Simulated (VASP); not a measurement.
## MoS2I: single point with PBE

The system is MoS2I.

```
Mo I S
1.0
     4.40714    6.34761   -0.07745
    -3.82073    6.39909    0.09988
    -0.04091    0.29128    7.32908
Mo I S
4 4 8
Cartesian
  1.4555 4.7078 3.6259
  -0.9235 8.3071 3.5049
  0.7389 11.4982 3.7647
  -0.3466 1.6295 3.8118
  -2.4051 4.7691 0.4062
  3.0575 7.9599 -0.1130
  1.4823 5.3218 7.3728
  -1.1500 7.9444 7.3787
  -1.0150 3.8174 5.0107
  1.8965 9.5532 2.2555
  -0.6597 10.3626 5.2144
  0.9480 2.7305 2.2667
  -3.1493 6.7031 5.2246
  3.6198 6.1125 2.0764
  1.1920 6.8924 4.8891
  -0.4687 6.2442 2.3039
```

| Item | Value |
| --- | --- |
| Program | VASP 6.6.1 |
| Task | single point |
| Functional | PBE |
| Potentials or basis | VASP PAW PBE potentials, release 64 (Mo_sv, I, S) |
| Cutoff | 520 eV |
| k mesh | 2 × 2 × 2 |
| Occupations | fermi-dirac, width 0.05 eV |
| Spin | no spin polarisation |
| Dipole correction | no |
| Further INCAR settings | LREAL = Auto; ALGO = Normal; EDIFF = 1e-07; NBANDS = 80 |

```yaml
Pressure: -1.3 GPa
Largest_force: 4.544 eV/Å
Band_gap_on_the_k_mesh: zero (band 66 reaches 5.75 eV, above the bottom of band 67 at 5.73 eV)
```

Forces in eV/Å, atoms in the order of the input:
```
Mo  -0.458  0.064 -0.205
Mo  -0.169  0.209  0.564
Mo   1.260 -4.329  0.563
Mo  -1.550  2.142 -1.931
I   -0.350 -0.491 -0.012
I    0.225  0.245 -0.978
I   -0.242 -0.171  0.060
I    0.626  0.859 -0.443
S    1.129 -0.822 -1.086
S   -1.367  0.399  1.349
S   -0.207 -1.096 -1.229
S    0.765  0.276  0.264
S    2.377  0.110  2.828
S   -2.017  2.097 -0.274
S   -0.166 -0.509 -1.429
S    0.144  1.016  1.959
```

Stress tensor (GPa, compression positive):
```
-3.52 -0.29  2.74
-0.29 -3.94 -1.33
 2.74 -1.33  3.49
```

Levels at points of the mesh, in eV from the Fermi level:
```
           k point  band 63  band 64  band 65  band 66  band 67  band 68  band 69  band 70
(0.00, 0.00, 0.00)    -0.48    -0.36    -0.16    -0.07     0.02     0.08     0.25     0.49
(0.50, 0.00, 0.00)    -0.50    -0.44    -0.22    -0.09     0.03     0.22     0.35     0.45
(0.00, 0.50, 0.00)    -0.50    -0.45    -0.37    -0.13     0.10     0.15     0.22     0.24
(0.50, 0.50, 0.00)    -0.47    -0.46    -0.34    -0.04     0.04     0.15     0.28     0.47
(0.00, 0.00, 0.50)    -0.36    -0.32    -0.11    -0.07     0.13     0.16     0.22     0.44
(0.50, 0.00, 0.50)    -0.50    -0.36    -0.14    -0.09     0.08     0.13     0.37     0.48
(0.00, 0.50, 0.50)    -0.54    -0.37    -0.19    -0.13     0.13     0.19     0.36     0.42
(0.50, 0.50, 0.50)    -0.38    -0.28    -0.20     0.03     0.09     0.28     0.46     0.54
```

Wall time 7 min on 1 thread of AMD EPYC 9R14 (Zen 4) (shared host), peak memory 0.48 GiB.

Caveat: the k points lie up to 0.46 Å⁻¹ apart; spin-orbit coupling is left out, which moves the levels of the heavy elements; forces of over 1 eV/Å act on the atoms, so gaps and moduli don't describe the material at rest.
